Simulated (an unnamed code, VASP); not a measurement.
Ti: VASP beside the unnamed code

```
Ti
1.0
     2.93826    0.00000    0.00000
    -1.46913    2.54461    0.00000
     0.00000    0.00000    9.30111
Ti
4
Direct
  0.26493 0.66667 0.12500
  0.40174 0.66667 0.62500
  0.62562 0.33333 0.37500
  0.70771 0.33333 0.87500
```

Change from the starting cell: mode 4 frozen in at -0.201 Å and mode 5 at -0.121 Å (largest displacements).

Alike in both runs: task single point; functional PBE; k mesh 18 × 18 × 6; occupations gaussian, width 0.15 eV; no spin polarisation.

|  | VASP | unnamed code |
| --- | --- | --- |
| version | VASP 6.6.1 | unnamed code |
| potentials or method | VASP PAW PBE potentials, release 64 (Ti_sv) | scalar-relativistic, plane waves, PAW |
| plane-wave cutoff (eV) | 520 | 520 |
| valence electrons in the cell | 48 | 48 |

```csv
,VASP,unnamed code,unnamed code less VASP
gap on the k mesh at the Fermi level (eV),none,none,-
pressure (GPa),-0.6,-0.1,+0.50
"traceless stress, the component that is largest in VASP (GPa)",-0.53,-0.52,+0.003
rms of the force components (eV/Å),0.151,0.151,-0.0003
```

Atom by atom the forces differ by 0.001 eV/Å (rms over components). A gap of «none» marks a metal or a gap that the smearing closes.

Time and hardware:

|  | VASP | unnamed code |
| --- | --- | --- |
| wall time | not given | 38 s |
| run on | 1 core | 4 threads |
| processor | Intel Xeon 8259CL | Arm Neoverse V1 |
| launch command | `mpirun -np 1 vasp_std > vasp.out` | `dft run input.yaml --threads 4 --pin off --max-ram 8192MiB --backend cpu --events-out ev --progress --plain --runs-dir out` |

Each run was timed once on a host shared with other jobs, which can slow it. A time includes anything else that the run computed. The unnamed code was a development build.
